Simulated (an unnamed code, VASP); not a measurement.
## Two plane-wave programs on Na3Cl

File INCAR:

```
SYSTEM = Na3Cl
PREC     = Accurate       ! precision mode
ENCUT    = 520            ! plane-wave cutoff, eV
EDIFF    = 1E-6           ! SCF threshold, eV
ISMEAR   = -1             ! smearing method
SIGMA    = 0.05           ! smearing width, eV
LREAL    = .FALSE.        ! projectors in reciprocal space
LASPH    = .TRUE.         ! aspherical terms in the spheres
NELM     = 100            ! most SCF steps
ALGO     = Normal         ! electronic algorithm
ISIF     = 2              ! what is computed and relaxed
LWAVE    = .FALSE.        ! write WAVECAR
LCHARG   = .FALSE.        ! write CHGCAR
GGA      = PS             ! functional
NBANDS   = 22             ! bands
```

File KPOINTS:

```
regular mesh
0
G
  8 8 3
  0 0 0
```

File POSCAR:

```
Na3Cl
1.0
    3.4864163500      0.0000000000      0.0000000000
    0.0000000000      3.4864163500      0.0000000000
    0.0000000000      0.0000000000      9.4869652300
Cl Na
1 3
Direct
    0.0000000000      0.0000000000      0.0000000000
    0.5000000000      0.5000000000      0.1743329800
    0.5000000000      0.5000000000      0.8256670200
    0.0000000000      0.0000000000      0.5000000000
```

The input input.yaml:

```yaml
crystal:
  lattice:
    - [3.48641635, 0.0, 0.0]
    - [0.0, 3.48641635, 0.0]
    - [0.0, 0.0, 9.48696523]
  atoms:
    - { symbol: Cl, position: [0.0, 0.0, 0.0] }
    - { symbol: Na, position: [0.5, 0.5, 0.17433298] }
    - { symbol: Na, position: [0.5, 0.5, 0.82566702] }
    - { symbol: Na, position: [0.0, 0.0, 0.5] }
hamiltonian:
  xc: pbesol
  pseudopotentials: { kind: paw }
kpoints:
  mp_grid: { grid: [8, 8, 3] }
scf:
  occupations: { method: fermi_dirac, width: 0.05 }
output:
  forces: true
  stress: true
  eigenvalues: true
```

Alike in both runs: task single point; functional PBEsol; k mesh 8 × 8 × 3; occupations fermi-dirac, width 0.05 eV; no spin polarisation.

|  | VASP | unnamed code |
| --- | --- | --- |
| version | VASP 6.6.1 | unnamed code |
| potentials or method | VASP PAW PBE potentials, release 64 (Cl, Na_pv) | unnamed-code PAW |
| plane-wave cutoff (eV) | 520 | 420 |
| valence electrons in the cell | 28 | 34 |

The unnamed code gave:

* gap on the k mesh at the Fermi level (eV): none
* pressure (GPa): 0.1
* rms of the force components (eV/Å): 0.029

Estimate VASP's values.

gap on the k mesh at the Fermi level (eV): none; pressure (GPa): 0.1; rms of the force components (eV/Å): 0.030.

VASP's potentials were made for PBE, not for PBEsol. Atom by atom the forces differ by 0.001 eV/Å (rms over components). A gap of «none» marks a metal or a gap that the smearing closes. VASP's potentials hold 28 valence electrons a cell and the unnamed code's 34, so a difference there can come from the potentials and not from the codes.

Run times:

|  | VASP | unnamed code |
| --- | --- | --- |
| wall time | not given | 1.5 s |
| run on | 1 core | 2 threads |
| processor | Intel Xeon 8259CL | Intel Xeon Platinum 8375C (Ice Lake) |
| launch command | `mpirun -np 1 vasp_std > vasp.out` | `dft run input.yaml --threads 2 --pin off --max-ram 5632MiB --backend cpu --events-out ev --progress --plain --runs-dir out` |

Each time is that of a single run on a host shared with other jobs, which can slow it. A time includes anything else that the run computed. The unnamed code was a development build.
